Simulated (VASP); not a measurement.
PbSe:

```
Pb Se
1.0
     0.00000    3.06000    3.06000
     3.06000    0.00000    3.06000
     3.06000    3.06000    0.00000
Pb Se
1 1
Direct
  0.00000 0.00000 0.00000
  0.50000 0.50000 0.50000
```

```yaml
Program: VASP 6.6.1
Task: relaxation of cell and atoms
Functional: LDA
Potentials_or_basis: VASP PAW LDA potentials, release 64 (Pb_d, Se)
Cutoff: 500 eV
k_mesh: 10 × 10 × 10
Occupations: gaussian, width 0.01 eV
Spin: no spin polarisation
```

At the start: pressure -2.0 GPa; volume 28.65 Å³/atom.

Task: How do energy, volume and symmetry change on relaxing?

Result: Over 17 steps the energy falls by 6.4 meV/atom and the volume is 27.63 Å³/atom (-3.6 %); space group Fm-3m (No. 225, to 0.1 Å) before and after.

Step by step:
```tsv
step	energy change (eV)	largest force (eV/Å)	pressure (GPa)	volume (Å³)
1	0.0000	0.0000	-1.96	57.31
2	-0.0108	0.0000	0.81	54.45
3	-0.0129	0.0000	0.02	55.24
4	-0.0129	0.0000	-0.02	55.28
5	-0.0129	0.0000	-0.02	55.28
6	-0.0129	0.0000	-0.02	55.28
7	-0.0129	0.0000	-0.02	55.28
8	-0.0129	0.0000	-0.02	55.28
9	-0.0129	0.0000	-0.02	55.28
10	-0.0129	0.0000	-0.02	55.28
11	-0.0129	0.0000	-0.02	55.28
12	-0.0129	0.0000	-0.02	55.28
13	-0.0129	0.0000	-0.02	55.28
14	-0.0129	0.0000	-0.02	55.28
15	-0.0129	0.0000	-0.02	55.28
16	-0.0129	0.0000	-0.02	55.27
17	-0.0129	0.0000	-0.01	55.26
```

Final structure:
```
Pb Se
1.0
     0.00000    3.02324    3.02324
     3.02324    0.00000    3.02324
     3.02324    3.02324    0.00000
Pb Se
1 1
Direct
  0.00000 0.00000 0.00000
  0.50000 0.50000 0.50000
```

Timing: the LDA cell relaxation behind this (2 atoms in its input) took 4.6 min (wall time) on one MPI rank of Intel Xeon 8481C. The command was `mpirun -np 1 vasp_std > vasp.out`. The host was shared with other jobs, which can slow a run.
